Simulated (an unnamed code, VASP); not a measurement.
## YSe2 in VASP and in the unnamed code

```
Y Se
1.0
     0.00000    3.37840    3.37840
     3.37840    0.00000    3.37840
     3.37840    3.37840    0.00000
Y Se
1 2
Direct
  0.00000 0.00000 0.00000
  0.25000 0.25000 0.25000
  0.75000 0.75000 0.75000
```

Alike in both runs: task single point; functional PBEsol; k mesh 8 × 8 × 8; occupations gaussian, width 0.05 eV; no spin polarisation.

|  | VASP | unnamed code |
| --- | --- | --- |
| version | VASP 6.6.1 | unnamed code |
| potentials or method | VASP PAW PBE potentials, release 64 (Y_sv, Se) | scalar-relativistic, plane waves, PAW |
| plane-wave cutoff (eV) | 520 | 420 |
| valence electrons in the cell | 23 | 43 |

|  | VASP | unnamed code | unnamed code less VASP |
| --- | --- | --- | --- |
| gap on the k mesh at the Fermi level (eV) | none | none | - |
| pressure (GPa) | 0.0 | 0.0 | -0.05 |

VASP's potentials were made for PBE, not for PBEsol. A gap of «none» marks a metal or a gap that the smearing closes. VASP's potentials hold 23 valence electrons a cell and the unnamed code's 43, so a difference there can come from the potentials and not from the codes.

Time and hardware:

- unnamed code: 1 s of wall time on 4 threads of an Arm Neoverse V1, started by `dft run input.yaml --threads 4 --pin off --max-ram 8192MiB --backend cpu --events-out ev --progress --plain --runs-dir out`.

Each time is that of a single run on a shared host, so it is rough. A time includes anything else that the run computed. The unnamed code was a development build.
